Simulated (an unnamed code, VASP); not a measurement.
## Cd4Se3S in VASP and in the unnamed code

```
CELL_PARAMETERS angstrom
4.33651 0.00000 0.00000
0.00000 4.33651 0.00000
0.00000 0.00000 12.23262
ATOMIC_POSITIONS crystal
Cd 0.50000 0.00000 0.88435
Cd 0.00000 0.50000 0.11565
Cd 0.50000 0.00000 0.37166
Cd 0.00000 0.50000 0.62834
Se 0.50000 0.50000 0.24357
Se 0.00000 0.00000 0.50000
Se 0.50000 0.50000 0.75643
S 0.00000 0.00000 0.00000
```

Alike in both runs: functional PBE; k mesh 8 × 8 × 4; occupations gaussian, width 0.02 eV; no spin polarisation.

The unnamed code relaxed the structure, and its values are those at the end. VASP's run is a single point on that final structure, the one shown.

|  | VASP | unnamed code |
| --- | --- | --- |
| version | VASP 6.6.1 | unnamed code |
| potentials or method | VASP PAW PBE potentials, release 64 (Cd, Se, S) | scalar-relativistic, plane waves, PAW |
| plane-wave cutoff (eV) | 520 | 420 |
| valence electrons in the cell | 72 | 134 |

```tsv
	VASP	unnamed code	unnamed code less VASP
gap on the k mesh at the Fermi level (eV)	0.59	0.59	+0.001
least direct gap on the mesh (eV)	0.59	0.59	+0.001
pressure (GPa)	0.3	0.0	-0.27
```

VASP's potentials hold 72 valence electrons a cell and the unnamed code's 134, so a difference there can come from the potentials and not from the codes.

How long it took:

- unnamed code: 51 s of wall time on 4 threads of an Arm Neoverse V1, started by `dft run input.yaml --threads 4 --pin off --max-ram 8192MiB --backend cpu --events-out ev --progress --plain --runs-dir out`.

Each run was timed once on a shared host, so it is rough. The unnamed code's time covers its whole relaxation, of 2 steps. The unnamed code was a development build.
